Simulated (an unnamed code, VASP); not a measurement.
# One calculation of Pt, two programs

The input POSCAR:

```
Pt
1.0
    2.7138660098      0.0000000000      0.0000000000
   -1.3569330049      2.3502770176      0.0000000000
    0.0000000000      0.0000000000      4.7108956958
Pt
2
Direct
    0.6666666667      0.3333333333      0.7500000000
    0.3333333333      0.6666666667      0.2500000000
```

INCAR.step1

```
SYSTEM = Pt
PREC = Accurate ; ENCUT = 630
ISMEAR = -1 ; SIGMA = 0.1
LREAL = .FALSE. ; LASPH = .TRUE.
NELM = 120 ; NBANDS = 25
GGA = PE ; ALGO = Normal
EDIFF = 1E-5 ; LWAVE = .TRUE.
LCHARG = .FALSE. ; GGA_COMPAT = .FALSE.
```

File INCAR.step2:

```
SYSTEM = Pt
PREC = Accurate ; ENCUT = 630
EDIFF = 1E-6 ; ISMEAR = -1
SIGMA = 0.1 ; LREAL = .FALSE.
LASPH = .TRUE. ; NELM = 120
ALGO = Normal ; ISIF = 2
LWAVE = .FALSE. ; LCHARG = .TRUE.
METAGGA = R2SCAN ; LMIXTAU = .TRUE.
LELF = .TRUE. ; LVHAR = .TRUE.
NBANDS = 25 ; ISTART = 1
GGA_COMPAT = .FALSE.
```

The input KPOINTS:

```
Automatic mesh
0
G
  12 12 6
  0 0 0
```

Input for the unnamed code:

```yaml
crystal:
  lattice:
    - [2.7138660097599807, 0.0, 0.0]
    - [-1.3569330048799904, 2.3502770176458254, 0.0]
    - [0.0, 0.0, 4.710895695754262]
  atoms:
    - { symbol: Pt, position: [0.6666666666666666, 0.3333333333333333, 0.75] }
    - { symbol: Pt, position: [0.3333333333333333, 0.6666666666666666, 0.25] }
basis:
  ecutwfc: 600.0
kpoints:
  mp_grid:
    grid: [12, 12, 6]
hamiltonian:
  xc: r2scan
scf:
  occupations:
    method: fermi_dirac
    width: 0.1
output:
  stress: true
```

Alike in both runs: task single point; functional r2SCAN; k mesh 12 × 12 × 6; occupations fermi-dirac, width 0.1 eV; no spin polarisation.

```csv
,VASP,unnamed code
version,VASP 6.6.1,unnamed code
potentials or method,"VASP PAW PBE potentials, release 64 (Pt_sv_GW), cutoff 630 eV","plane waves, PAW"
valence electrons in the cell,36,36
```

|  | VASP | unnamed code | unnamed code less VASP |
| --- | --- | --- | --- |
| pressure (GPa) | 6.8 | 7.6 | +0.78 |
| traceless stress, the component that is largest in VASP (GPa) | -0.81 | -0.82 | -0.012 |

VASP's potentials were made for PBE, not for r2SCAN.

Spin-orbit coupling is off throughout.

Run times:

|  | unnamed code | VASP |
| --- | --- | --- |
| wall time | 11 s | not given |
| run on | 1 thread | 1 core |
| processor | Arm Neoverse N1 | Intel Xeon Platinum 8259CL (Skylake/Cascade Lake) |
| launch command | not recorded | `mpirun -np 1 vasp_std > vasp.out` |

Each time is that of a single run on a host shared with other jobs, which can slow it. A time includes anything else that the run computed. The unnamed code was a development build. These times show the scale of the cost.
